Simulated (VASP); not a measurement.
A run of VASP 6.6.1:

Contents of INCAR:

```
SYSTEM = Si2MoN4
PREC = Accurate ; ENCUT = 520
EDIFF = 1E-6 ; ISMEAR = -1
SIGMA = 0.02 ; LREAL = .FALSE.
LASPH = .TRUE. ; NELM = 120
ALGO = Normal ; ISIF = 2
LWAVE = .FALSE. ; LCHARG = .FALSE.
LDIPOL = .TRUE. ; IDIPOL = 3
DIPOL = 0.5 0.5 0.345 ; GGA = PE
NBANDS = 30 ; GGA_COMPAT = .FALSE.
NELMDL = -8
```

Contents of KPOINTS:

```
Automatic mesh
0
G
  12 12 1
  0 0 0
```

POSCAR

```
Si2MoN4
1.0
    2.9219683581      0.0000000000      0.0000000000
   -1.4609841790      2.5054443833      0.0000000000
    0.0000000000      0.0000000000     37.6741022888
Mo N Si
1 4 2
Direct
   -0.0014130966     -0.0028261932      0.3450646256
    0.3323183439      0.6646366877      0.3780031400
    0.3323183439      0.6646366877      0.3121261111
    0.6680158460      0.3360316921      0.4370875762
    0.6680158460      0.3360316921      0.2530416749
    0.3337056917      0.6674113835      0.4240908667
    0.3337056917      0.6674113835      0.2660383844
```

Potentials or basis: VASP PAW PBE potentials, release 64 (Mo_sv, N, Si).

The run is started by

```sh
$ cat potpaw_PBE.64/Mo_sv/POTCAR potpaw_PBE.64/N/POTCAR potpaw_PBE.64/Si/POTCAR > POTCAR
$ mpirun -np 1 vasp_std > vasp.out
```

Hardware: 1 thread of Oxide Virtual Turin-like Processor (shared host).

Q: How long does it take, and how much memory?

A: Run time: 18 min on 1 thread of Oxide Virtual Turin-like Processor, on a shared host, peak memory 0.6 GiB. Counts: scf iterations 27, k points 43.
